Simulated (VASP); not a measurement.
# Al3Si2F (Pmm2) in VASP: relaxation of cell and atoms with PBE

Aim: the relaxation of cell and atoms of Al3Si2F with PBE.

Program: VASP 6.6.1. These are calculated values, not measurements. Logs are shortened: lines on timing, memory, paths and dates and some standing lists are left out, and cuts for length are marked.

## 1. The cell of the first run

The structure is orthorhombic, space group Pmm2 (No. 25). The conventional cell has a = 2.759 Å, b = 3.902 Å, c = 9.363 Å, α = 90.00°, β = 90.00°, γ = 90.00°. Al (site symmetry mm2) has 3 Al at 2.63 to 2.76 Å and 4 Si at 2.63 Å and 2 F at 3.26 Å within 3.5 Å. Al (site symmetry mm2) has 2 F at 1.95 Å and 3 Al at 2.63 to 2.76 Å and 2 Si at 2.63 Å within 2.8 Å. Within 3.5 Å of Al (site symmetry mm2) lie 6 Si at 2.63 to 2.67 Å and 2 Al at 2.76 Å and 1 F at 3.36 Å. Within 3.5 Å of Si (site symmetry mm2) lie 6 Al at 2.63 to 2.67 Å and 2 Si at 2.76 Å. Within 3.5 Å of Si (site symmetry mm2) lie 6 Al at 2.63 Å and 2 Si at 2.76 Å and 4 F at 3.28 Å. F (site symmetry mm2) has 2 Al at 1.95 Å within 2.6 Å.

The cell was generated, and may not be a known phase.

## 2. Relaxation of cell and atoms, PBE

Input file INCAR:

```
SYSTEM = Al3Si2F
  PREC = Accurate
  ENCUT = 600
  EDIFF = 1E-6
  ISMEAR = 0
  SIGMA = 0.1
  LREAL = .False.
  LASPH = .True.
  NELM = 60
  ALGO = Normal
  ISIF = 3
  LWAVE = .False.
  LCHARG = .False.
  GGA = PE
  IBRION = 2
  NSW = 100
  EDIFFG = -0.01
```

Input file KPOINTS:

```
regular mesh
0
Gamma
  12 8 4
  0 0 0
```

Input file POSCAR:

```
Al3Si2F
1.0
    2.7592828730      0.0000000000      0.0000000000
    0.0000000000      3.9017040434      0.0000000000
    0.0000000000      0.0000000000      9.3628029918
Al Si F
3 2 1
Direct
    0.5000000000      0.0000000000      0.9833829718
    0.5000000000      0.0000000000      0.2638499198
    0.5000000000      0.5000000000      0.6213330756
    0.0000000000      0.5000000000      0.8651179075
    0.0000000000      0.0000000000      0.5033717994
    0.5000000000      0.5000000000      0.2629443859
```

Potentials or basis: VASP PAW PBE potentials, release 64 (Al, Si, F).

Started as:

```sh
$ cat potpaw_PBE.64/Al/POTCAR potpaw_PBE.64/Si/POTCAR potpaw_PBE.64/F/POTCAR > POTCAR
$ mpirun -np 1 vasp_std > vasp.out
```

OUTCAR:

```text
SYSTEM = Al3Si2F
   PREC = Accurate
   ENCUT = 600
   EDIFF = 1E-6
   ISMEAR = 0
   LREAL = .False.
   LASPH = .True.
   NELM = 60
   ISIF = 3
   GGA = PE
   IBRION = 2
   NSW = 100
   EDIFFG = -0.01

 ion  position               nearest neighbor table
   1  0.500  0.000  0.983-   2 2.63   4 2.63   4 2.63   4 2.63   4 2.63
   2  0.500  0.000  0.264-   6 1.95   6 1.95   1 2.63   5 2.63   5 2.63
   3  0.500  0.500  0.621-   5 2.63   5 2.63   5 2.63   5 2.63   4 2.67   4 2.67
   4  0.000  0.500  0.865-   1 2.63   1 2.63   1 2.63   1 2.63   3 2.67   3 2.67
   5  0.000  0.000  0.503-   3 2.63   3 2.63   3 2.63   3 2.63   2 2.63   2 2.63
   6  0.500  0.500  0.263-   2 1.95   2 1.95

  LATTYP: Found a simple orthorhombic cell.
 ALAT       =     2.7592828730
 B/A-ratio  =     1.4140282903
 C/A-ratio  =     3.3932015755

  Lattice vectors:

 A1 = (   2.7592828730,   0.0000000000,   0.0000000000)
 A2 = (   0.0000000000,   3.9017040434,   0.0000000000)
 A3 = (   0.0000000000,   0.0000000000,   9.3628029918)

Analysis of symmetry for initial positions (statically):
=====================================================================
 Subroutine PRICEL returns:
 Original cell was already a primitive cell.

 Routine SETGRP: Setting up the symmetry group for a
 simple orthorhombic supercell.

 Subroutine GETGRP returns: Found  4 space group operations
 (whereof  4 operations were pure point group operations)
 out of a pool of  8 trial point group operations.

The static configuration has the point symmetry C_2v.

Analysis of symmetry for dynamics (positions and initial velocities):
=====================================================================
 Subroutine PRICEL returns:
 Original cell was already a primitive cell.

 Routine SETGRP: Setting up the symmetry group for a
 simple orthorhombic supercell.

 Subroutine GETGRP returns: Found  4 space group operations
 (whereof  4 operations were pure point group operations)
 out of a pool of  8 trial point group operations.

The dynamic configuration has the point symmetry C_2v.

 Subroutine INISYM returns: Found  4 space group operations
 (whereof  4 operations are pure point group operations),
 and found     1 'primitive' translations

----------------------------------------------------------------------------------------

                                     Primitive cell

  volume of cell :     100.7990

  direct lattice vectors                    reciprocal lattice vectors
     2.759282873  0.000000000  0.000000000     0.362413006  0.000000000  0.000000000
     0.000000000  3.901704043  0.000000000     0.000000000  0.256298271  0.000000000
     0.000000000  0.000000000  9.362802992     0.000000000  0.000000000  0.106805622

  length of vectors
     2.759282873  3.901704043  9.362802992     0.362413006  0.256298271  0.106805622

  position of ions in fractional coordinates (direct lattice)
     0.500000000  0.000000000  0.983382972
     0.500000000  0.000000000  0.263849920
     0.500000000  0.500000000  0.621333076
     0.000000000  0.500000000  0.865117908
     0.000000000  0.000000000  0.503371799
     0.500000000  0.500000000  0.262944386

  ion indices of the primitive-cell ions
   primitive index   ion index
                 1           1
                 2           2
                 3           3
                 4           4
                 5           5
                 6           6

----------------------------------------------------------------------------------------

 KPOINTS: regular mesh

Automatic generation of k-mesh.
 Grid dimensions read from file:
 generate k-points for:   12    8    4

 Generating k-lattice:

  Cartesian coordinates                     Fractional coordinates (reciprocal lattice)
     0.030201084  0.000000000  0.000000000     0.083333333  0.000000000  0.000000000
     0.000000000  0.032037284  0.000000000     0.000000000  0.125000000  0.000000000
     0.000000000  0.000000000  0.026701406     0.000000000  0.000000000  0.250000000

  Length of vectors
     0.030201084  0.032037284  0.026701406

  Shift w.r.t. Gamma in fractional coordinates (k-lattice)
     0.000000000  0.000000000  0.000000000

 Subroutine IBZKPT returns following result:
 ===========================================

 Found    105 irreducible k-points:

 Following reciprocal coordinates:
            Coordinates               Weight
  0.000000  0.000000  0.000000      1.000000
  0.083333  0.000000  0.000000      2.000000
  0.166667  0.000000  0.000000      2.000000
  0.250000  0.000000  0.000000      2.000000
  0.333333  0.000000  0.000000      2.000000
  0.416667  0.000000  0.000000      2.000000
[... 16 lines left out ...]
  0.083333  0.375000  0.000000      4.000000
  0.166667  0.375000  0.000000      4.000000
 [... further k-points ...]
   k-points           NKPTS =    105   k-points in BZ     NKDIM =    105   number of bands    NBANDS=     16
   number of dos      NEDOS =    301   number of ions     NIONS =      6
   total plane-waves  NPLWV =  61440
   dimension x,y,z NGX =    24 NGY =   32 NGZ =   80
   dimension x,y,z NGXF=    48 NGYF=   64 NGZF=  160
   ions per type =               3   2   1
   NGX,Y,Z   is equivalent  to a cutoff of  14.46, 13.63, 14.20 a.u.
   NGXF,Y,Z  is equivalent  to a cutoff of  28.92, 27.27, 28.41 a.u.
 SYSTEM =  Al3Si2F
   PREC   = accura    normal or accurate (medium, high low for compatibility)
   ISTART =      0    job   : 0-new  1-cont  2-samecut
   ICHARG =      2    charge: 1-file 2-atom 10-const
   ISPIN  =      1    spin polarized calculation?
   LNONCOLLINEAR =      F non collinear calculations
   LSORBIT =      F    spin-orbit coupling
   LASPH  =      T    aspherical Exc in radial PAW
   ENCUT  =  600.0 eV  44.10 Ry    6.64 a.u.   5.51  7.79 18.70*2*pi/ulx,y,z
   NELM   =     60;   NELMIN=  2; NELMDL= -5     # of ELM steps
   EDIFF  = 0.1E-05   stopping-criterion for ELM
   LREAL  =      F    real-space projection
   EDIFFG = -.1E-01   stopping-criterion for IOM
   NSW    =    100    number of steps for IOM
   IBRION =      2    ionic relax: 0-MD 1-quasi-New 2-CG
   NFREE  =      1    steps in history (QN), initial steepest desc. (CG)
   ISIF   =      3    stress and relaxation
   ISYM   =      2    0-nonsym 1-usesym 2-fastsym
   POTIM  = 0.5000    time-step for ionic-motion
   TEBEG  =    0.0;   TEEND  =   0.0 temperature during run
   PSTRESS=    0.0 pullay stress
   NELECT =      24.0000    total number of electrons
   NUPDOWN=      -1.0000    fix difference up-down
   EMIN   =  10.00;   EMAX   =-10.00  energy-range for DOS
   EFERMI =   0.00;   METHOD = LEGACY
   ISMEAR =     0;   SIGMA  =   0.10  broadening in eV -4-tet -1-fermi 0-gaus
   EFERMI_NEDOS =   21; number of points for ismear=-14 and -15
   IALGO  =     38    algorithm
   IMIX   =      4    mixing-type and parameters
     AMIX     =   0.40;   BMIX     =  1.00
     AMIX_MAG =   1.60;   BMIX_MAG =  1.00
  volume/ion in A,a.u.               =      16.80       113.37
  Fermi-wavevector in a.u.,A,eV,Ry     =   1.014674  1.917455 14.008053  1.029563
  Thomas-Fermi vector in A             =   2.147915
   LORBIT       =      0    0 simple, 1 ext, 2 COOP (PROOUT), +10 PAW based schemes
   GGA     = PE    functional components
   LHFCALC =     F    Hartree Fock is set to
   AEXX    =    0.0000 exact exchange contribution
   IVDW    =     0    specifies the selected vdW correction
   LEPSILON=     F    determine dielectric tensor
   LRPA    =     F    only Hartree local field effects (RPA)
 conjugate gradient relaxation of ions
 non-spin polarized calculation
 Gauss-broadening in eV      SIGMA  =   0.10
  energy-cutoff  :      600.00
  volume of cell :      100.80
 maximum number of plane-waves:      3406
 NGX is ok and might be reduce to    24

--------------------------------------- Ionic step        1  -------------------------------------------

 number of electron      24.0000001 magnetization

 Free energy of the ion-electron system (eV)
  ---------------------------------------------------
  ext. energy  EPLUGINS =         0.00000000
  ---------------------------------------------------
  free energy    TOTEN  =       -26.68501274 eV

  energy without entropy =      -26.67572497  energy(sigma->0) =      -26.68036886

------------------------ aborting loop because EDIFF is reached ----------------------------------------

  FORCE on cell =-STRESS in cart. coord.  units (eV):
  Direction    XX          YY          ZZ          XY          YZ          ZX
  --------------------------------------------------------------------------------------
  -------------------------------------------------------------------------------------
  Total        2.7668573     -1.8155748     -0.7208313      0.0000000      0.0000000      0.0000000
  in kB       43.9785496    -28.8581365    -11.4574451      0.0000000      0.0000000      0.0000000
  external PRESSURE =       1.2209893 kB  Pullay stress =       0.0000000 kB
[... 101 lines left out ...]
  FREE ENERGIE OF THE ION-ELECTRON SYSTEM (eV)
  ---------------------------------------------------
  free  energy   TOTEN  =       -26.7450914760 eV

  energy  without entropy=      -26.7379965305  energy(sigma->0) =      -26.74154400

[... ionic steps 4 to 7 ...]

--------------------------------------- Ionic step        8  -------------------------------------------

 number of electron      24.0000007 magnetization

------------------------ aborting loop because EDIFF is reached ----------------------------------------

  FORCE on cell =-STRESS in cart. coord.  units (eV):
  Direction    XX          YY          ZZ          XY          YZ          ZX
  --------------------------------------------------------------------------------------
  -------------------------------------------------------------------------------------
  Total        0.0377740      0.0530841      0.0201554      0.0000000      0.0000000      0.0000000
  in kB        0.5984252      0.8409730      0.3193079      0.0000000      0.0000000      0.0000000
  external PRESSURE =       0.5862354 kB  Pullay stress =       0.0000000 kB
[... 65 lines left out ...]
  energy  without entropy=      -26.7401800158  energy(sigma->0) =      -26.74401386

--------------------------------------- Ionic step       10  -------------------------------------------

 number of electron      24.0000007 magnetization

 Free energy of the ion-electron system (eV)
  ---------------------------------------------------
  ext. energy  EPLUGINS =         0.00000000
  ---------------------------------------------------
  free energy    TOTEN  =       -26.74787505 eV

  energy without entropy =      -26.74016864  energy(sigma->0) =      -26.74402184

 E-fermi :   6.3315     XC(G=0):  -9.7624

 val. band max:        6.3226725045   @ k =   0.4167   0.5000   0.2500
 cond. band min:       6.3416619575   @ k =   0.5000   0.3750   0.2500
 fundamental gap:      0.0189894530
 Fermi energy:         6.3315164883

 k-point     1 :       0.0000    0.0000    0.0000
  band No.  band energies     occupation
      1     -18.6918      2.00000
      2      -5.0538      2.00000
      3      -4.0813      2.00000
      4      -1.8392      2.00000
      5      -0.7178      2.00000
      6      -0.0832      2.00000
[... 8 lines left out ...]
     15      10.1002      0.00000
     16      10.3303      0.00000
[... 420 lines left out ...]
  band No.  band energies     occupation
      1     -18.5841      2.00000
      2      -3.7259      2.00000
      3      -3.0374      2.00000
      4      -2.1635      2.00000
      5      -0.3321      2.00000
      6       0.2611      2.00000
[... 8 lines left out ...]
     15       9.0928      0.00000
     16      10.2967      0.00000

 [... further k-points ...]
[... 5 lines left out ...]
  --------------------------------------------------------------------------------------
  -------------------------------------------------------------------------------------
  Total        0.0232680     -0.0183728     -0.0158689      0.0000000      0.0000000      0.0000000
  in kB        0.3682604     -0.2907855     -0.2511559      0.0000000      0.0000000      0.0000000
  external PRESSURE =      -0.0578937 kB  Pullay stress =       0.0000000 kB
[... 21 lines left out ...]
  FREE ENERGIE OF THE ION-ELECTRON SYSTEM (eV)
  ---------------------------------------------------
  free  energy   TOTEN  =       -26.7478750468 eV

  energy  without entropy=      -26.7401686385  energy(sigma->0) =      -26.74402184

 reached required accuracy - stopping structural energy minimisation
```

Wall time 11 min (1 thread of AMD EPYC 7R13, shared host); peak memory 0.39 GiB.

What came out:

```
Free energy                           : -26.7479 eV
Relaxed volume                        : 16.87 Å³/atom
Relaxed cell                          : a = 2.837 Å, b = 3.838 Å, c = 9.297 Å, α = 90.00°, β = 90.00°, γ = 90.00°
Space group after relaxing (to 0.1 Å) : Pmm2 (No. 25)
Energy gained by relaxing             : 10.5 meV/atom
Ionic steps                           : 10
Pressure after relaxing               : 0.0 GPa
Largest force after relaxing          : 0.008 eV/Å
Band gap on the k mesh                : zero (bands 12 and 13 overlap by 3.51 eV)
```

Forces in eV/Å, atoms in the order of the input:
```
Al   0.000  0.000 -0.002
Al   0.000  0.000 -0.004
Al   0.000  0.000  0.001
Si   0.000  0.000  0.008
Si   0.000  0.000 -0.004
F    0.000  0.000  0.002
```

The path:
```
step  energy change (eV)  largest force (eV/Å)  pressure (GPa)  volume (Å³)
   1              0.0000                0.1362            0.12       100.80
   2             -0.0583                0.1129            0.16       100.95
   3             -0.0601                0.1304            0.19       100.97
   4             -0.0601                0.1324            0.19       100.97
   5             -0.0619                0.0846           -0.06       101.28
   6             -0.0622                0.0580           -0.19       101.47
   7             -0.0627                0.0291            0.03       101.19
   8             -0.0627                0.0269            0.06       101.13
   9             -0.0628                0.0143            0.03       101.18
  10             -0.0629                0.0078           -0.01       101.23
```

Final structure:
```xyz
6
Lattice="2.8368 0.0000 0.0000 0.0000 3.8381 0.0000 0.0000 0.0000 9.2975" Properties=species:S:1:pos:R:3 pbc="T T T"
Al    1.4184    0.0000    9.1197
Al    1.4184    0.0000    2.4564
Al    1.4184    1.9190    5.7981
Si    0.0000    1.9190    8.0267
Si    0.0000    0.0000    4.6930
F     1.4184    1.9190    2.4474
```
